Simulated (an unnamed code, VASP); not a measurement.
## One calculation of SrBeTe5, two programs

File POSCAR:

```
SrBeTe5
1.0
    4.8871388753      0.0000000000      0.0000000000
    0.0000000000      4.8871388753      0.0000000000
    0.0000000000      0.0000000000      9.0618983206
Sr Be Te
1 1 5
Direct
    0.0000000000      0.0000000000      0.0000000000
    0.0000000000      0.0000000000      0.5000000000
    0.5000000000      0.5000000000      0.0000000000
    0.5000000000      0.0000000000      0.6545891213
    0.0000000000      0.5000000000      0.6545891213
    0.5000000000      0.0000000000      0.3454108787
    0.0000000000      0.5000000000      0.3454108787
```

INCAR.step1

```
ALGO = Normal
EDIFF = 1E-5
ENCUT = 660
GGA = PE
GGA_COMPAT = False
ISMEAR = 0
LASPH = True
LCHARG = False
LREAL = False
LWAVE = True
NBANDS = 30
NELM = 120
PREC = Accurate
SIGMA = 0.1
```

File INCAR.step2:

```
ALGO = Normal
EDIFF = 1E-6
ENCUT = 660
GGA_COMPAT = False
ISIF = 2
ISMEAR = 0
ISTART = 1
LASPH = True
LCHARG = False
LMIXTAU = True
LREAL = False
LWAVE = False
METAGGA = R2SCAN
NBANDS = 30
NELM = 120
PREC = Accurate
SIGMA = 0.1
```

File KPOINTS:

```
k-points
0
Gamma
  8 8 4
```

Input for the unnamed code:

```yaml
crystal:
  lattice:
    - [4.8871388753, 0.0, 0.0]
    - [0.0, 4.8871388753, 0.0]
    - [0.0, 0.0, 9.0618983206]
  atoms:
    - { symbol: Sr, position: [0.0, 0.0, 0.0] }
    - { symbol: Be, position: [0.0, 0.0, 0.5] }
    - { symbol: Te, position: [0.5, 0.5, 0.0] }
    - { symbol: Te, position: [0.5, 0.0, 0.6545891213] }
    - { symbol: Te, position: [0.0, 0.5, 0.6545891213] }
    - { symbol: Te, position: [0.5, 0.0, 0.3454108787] }
    - { symbol: Te, position: [0.0, 0.5, 0.3454108787] }
kpoints:
  mp_grid: { grid: [8, 8, 4] }
hamiltonian:
  xc: r2scan
scf:
  occupations: { method: gaussian, width: 0.1 }
  mixing: { preconditioner: ldos }
  eigensolver: { kind: davidson }
output:
  forces: true
  eigenvalues: true
  stress: true
```

Alike in both runs: task single point; functional r2SCAN; k mesh 8 × 8 × 4; occupations gaussian, width 0.1 eV; no spin polarisation.

```csv
,VASP,unnamed code
version,VASP 6.6.1,unnamed code
potentials or method,"VASP PAW PBE potentials, release 64 (Sr_sv, Be, Te)","scalar-relativistic, plane waves, PAW"
plane-wave cutoff (eV),660,420
valence electrons in the cell,42,92
```

```csv
,VASP,unnamed code,unnamed code less VASP
gap on the k mesh at the Fermi level (eV),none,none,-
pressure (GPa),-0.1,-0.2,-0.05
"traceless stress, the component that is largest in VASP (GPa)",-0.54,-0.58,-0.043
rms of the force components (eV/Å),0.097,0.107,+0.0100
```

VASP's potentials were made for PBE, not for r2SCAN. Atom by atom the forces differ by 0.010 eV/Å (rms over components). A gap of «none» marks a metal or a gap that the smearing closes. VASP's potentials hold 42 valence electrons a cell and the unnamed code's 92, so a difference there can come from the potentials and not from the codes.

Spin-orbit coupling is off throughout.

Cost of the runs:

|  | unnamed code | VASP |
| --- | --- | --- |
| wall time | 131 s | not given |
| run on | 1 thread | 1 core |
| processor | Intel Xeon at 2.5 GHz (Skylake/Cascade Lake) | Intel Xeon 8259CL |
| launch command | `dft run input.yaml --threads 1 --pin off --max-ram 2560MiB --backend cpu --events-out ev --progress --plain --runs-dir out` | `mpirun -np 1 vasp_std > vasp.out` |

Each run was timed once on a shared host, so it is rough. A run may also have computed things that aren't shown. The unnamed code was a development build. These times show the scale of the cost.
